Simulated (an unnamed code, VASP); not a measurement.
# C in VASP and in the unnamed code

The input POSCAR:

```
C
1.0
    2.4779088412      0.0000000000      0.0000000000
   -1.2389544206      2.1459320047      0.0000000000
    0.0000000000      0.0000000000      4.1267566221
C
4
Direct
    0.3333333333      0.6666666667      0.0002313166
    0.6666666667      0.3333333333      0.5002313166
    0.3333333333      0.6666666667      0.3747686834
    0.6666666667      0.3333333333      0.8747686834
```

File INCAR.step1:

```
SYSTEM = C
PREC = Accurate
ENCUT = 1430
ISMEAR = 0
SIGMA = 0.01
LREAL = .False.
LASPH = .True.
NELM = 120
NBANDS = 16
GGA = PE
ALGO = Normal
EDIFF = 1E-5
LWAVE = .True.
LCHARG = .False.
GGA_COMPAT = .False.
```

Contents of INCAR.step2:

```
SYSTEM = C
PREC = Accurate
ENCUT = 1430
EDIFF = 1E-6
ISMEAR = 0
SIGMA = 0.01
LREAL = .False.
LASPH = .True.
NELM = 120
ALGO = Normal
ISIF = 2
LWAVE = .False.
LCHARG = .False.
METAGGA = R2SCAN
LMIXTAU = .True.
NBANDS = 16
ISTART = 1
GGA_COMPAT = .False.
```

KPOINTS

```
Automatic mesh
0
Gamma
  9 9 6
  0 0 0
```

Input for the unnamed code:

```yaml
crystal:
  lattice:
    - [2.4779088412, 0.0, 0.0]
    - [-1.2389544206, 2.1459320047, 0.0]
    - [0.0, 0.0, 4.1267566221]
  atoms:
    - { symbol: C, position: [0.3333333333, 0.6666666667, 0.0002313166] }
    - { symbol: C, position: [0.6666666667, 0.3333333333, 0.5002313166] }
    - { symbol: C, position: [0.3333333333, 0.6666666667, 0.3747686834] }
    - { symbol: C, position: [0.6666666667, 0.3333333333, 0.8747686834] }
kpoints:
  mp_grid: { grid: [9, 9, 6] }
hamiltonian:
  xc: r2scan
scf:
  occupations: { method: fixed }
  n_extra_bands: 5
output:
  forces: true
  stress: true
  eigenvalues: true
```

Alike in both runs: task single point; functional r2SCAN; k mesh 9 × 9 × 6; no spin polarisation.

|  | VASP | unnamed code |
| --- | --- | --- |
| version | VASP 6.6.1 | unnamed code |
| potentials or method | VASP PAW PBE potentials, release 64 (C_h) | plane waves, PAW |
| plane-wave cutoff (eV) | 1430 | 500 |
| occupations | gaussian, width 0.01 eV | fixed |
| valence electrons in the cell | 16 | 16 |

The unnamed code gave:

- gap on the k mesh at the Fermi level (eV): 3.50
- pressure (GPa): 14.5
- traceless stress, the component that is largest in VASP (GPa): 0.14
- rms of the force components (eV/Å): 0.022

**Question.** Which values does VASP return?

**Answer.** gap on the k mesh at the Fermi level (eV): 3.49; pressure (GPa): 13.9; traceless stress, the component that is largest in VASP (GPa): 0.16; rms of the force components (eV/Å): 0.021.

VASP's potentials were made for PBE, not for r2SCAN. Atom by atom the forces differ by 0.002 eV/Å (rms over components).

Run times:

|  | VASP | unnamed code |
| --- | --- | --- |
| wall time | not given | 1.2 s |
| run on | 1 core | 2 threads |
| processor | AMD EPYC 7R13 (Zen 3) | Arm Neoverse V1 |
| launch command | `mpirun -np 1 vasp_std > vasp.out` | `dft run input.yaml --threads 2 --pin off --max-ram 3686MiB --backend cpu --events-out ev --progress --plain --runs-dir out` |

Each run was timed once on a host shared with other jobs, which can slow it. A run may also have computed things that aren't shown. The unnamed code was a development build.
